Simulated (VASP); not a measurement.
Here is a VASP 6.6.1 calculation.

INCAR

```
  PREC = Accurate
  ENCUT = 520
  EDIFF = 1E-6
  ISMEAR = 0
  SIGMA = 0.1
  LREAL = F
  LASPH = T
  NELM = 60
  ALGO = Normal
  ISIF = 2
  LWAVE = F
  LCHARG = F
  GGA = PE
  NBANDS = 29
```

File KPOINTS:

```
regular mesh
0
Gamma
  12 12 4
```

File POSCAR:

```
Sc2BSb3
1.0
    3.9172495807      0.0000000000      0.0000000000
   -1.9586247904      3.3924376499      0.0000000000
    0.0000000000      0.0000000000     10.4042661547
Sc B Sb
2 1 3
Direct
    0.3333333333      0.6666666667      0.8329384465
    0.6666666667      0.3333333333      0.1742503497
    0.3333333333      0.6666666667      0.5710722535
    0.3333333333      0.6666666667      0.3544882126
    0.6666666667      0.3333333333      0.6429277549
    0.0000000000      0.0000000000      0.0043229829
```

Potentials or basis: VASP PAW PBE potentials, release 64 (Sc_sv, B, Sb).

Launch:

```sh
$ cat potpaw_PBE.64/Sc_sv/POTCAR potpaw_PBE.64/B/POTCAR potpaw_PBE.64/Sb/POTCAR > POTCAR
$ mpirun -np 1 vasp_std > vasp.out
```

Question: What does it give for the largest force?

Answer: 0.040 eV/Å.

Question: What does it give for the band gap on the k mesh?

Answer: Zero (bands 20 and 21 overlap by 0.90 eV).

Question: Estimate the pressure.

Answer: 0.1 GPa.

Stress tensor (GPa, compression positive):
```
0.08 0.00 0.00
0.00 0.08 0.00
0.00 0.00 0.24
```

Caveat: spin-orbit coupling is left out, which moves the levels of the heavy elements.

Time and hardware: the PBE single point behind this (6 atoms in its input) needed 3.1 min of wall time on one MPI rank of Intel Xeon 6975P-C (Granite Rapids). The host was shared, so the time is rough.
